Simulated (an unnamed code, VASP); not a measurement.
# One calculation of MnH4, two programs

```xyz
10
Lattice="0.0000 3.1767 3.1767 3.1767 0.0000 3.1767 3.1767 3.1767 0.0000" Properties=species:S:1:pos:R:3 pbc="T T T"
Mn    4.7650    4.7650    4.7650
Mn    3.1767    3.1767    3.1767
H     5.6781    5.6781    5.6781
H     3.8519    3.8519    5.6781
H     3.8519    5.6781    3.8519
H     5.6781    3.8519    3.8519
H     4.0897    4.0897    2.2636
H     2.2636    2.2636    2.2636
H     4.0897    2.2636    4.0897
H     2.2636    4.0897    4.0897
```

Alike in both runs: functional PBE; k mesh 3 × 3 × 3; occupations gaussian, width 0.15 eV; collinear spin.

The unnamed code relaxed the structure, and its values are those at the end. VASP's run is a single point on that final structure, the one shown.

|  | VASP | unnamed code |
| --- | --- | --- |
| version | VASP 6.6.1 | unnamed code |
| potentials or method | VASP PAW PBE potentials, release 64 (Mn_pv, H) | scalar-relativistic, plane waves, PAW |
| plane-wave cutoff (eV) | 500 | 420 |
| valence electrons in the cell | 34 | 38 |

The unnamed code gave:

```
gap on the k mesh at the Fermi level (eV)                     : none
pressure (GPa)                                                : -0.5
rms of the force components (eV/Å)                            : 0.011
net moment per atom (μB)                                      : 0.47
size of the moment on the site where the two differ most (μB) : 1.73
```

Task: Estimate VASP's values.

Result: gap on the k mesh at the Fermi level (eV): none; pressure (GPa): -0.9; rms of the force components (eV/Å): 0.005; net moment per atom (μB): 0.47; size of the moment on the site where the two differ most (μB): 2.37.

Site moments also hang on the region over which each program counts them. A gap of «none» marks a metal or a gap that the smearing closes. VASP's potentials hold 34 valence electrons a cell and the unnamed code's 38, so a difference there can come from the potentials and not from the codes.

The k mesh is coarse, so the values compare programs but aren't converged.

Run times:

|  | unnamed code | VASP |
| --- | --- | --- |
| wall time | 12 s | not given |
| run on | 1 thread | 1 core |
| processor | Intel Xeon Platinum 8488C (Sapphire Rapids) | Intel Xeon 8259CL |
| launch command | `dft run input.yaml --threads 1 --pin off --max-ram 2560MiB --backend cpu --events-out ev --progress --plain --runs-dir out` | `mpirun -np 1 vasp_std > vasp.out` |

Each run was timed once on a shared host, so it is rough. The unnamed code's time covers its whole relaxation, of 7 steps. The unnamed code was a development build. These times show the scale of the cost.
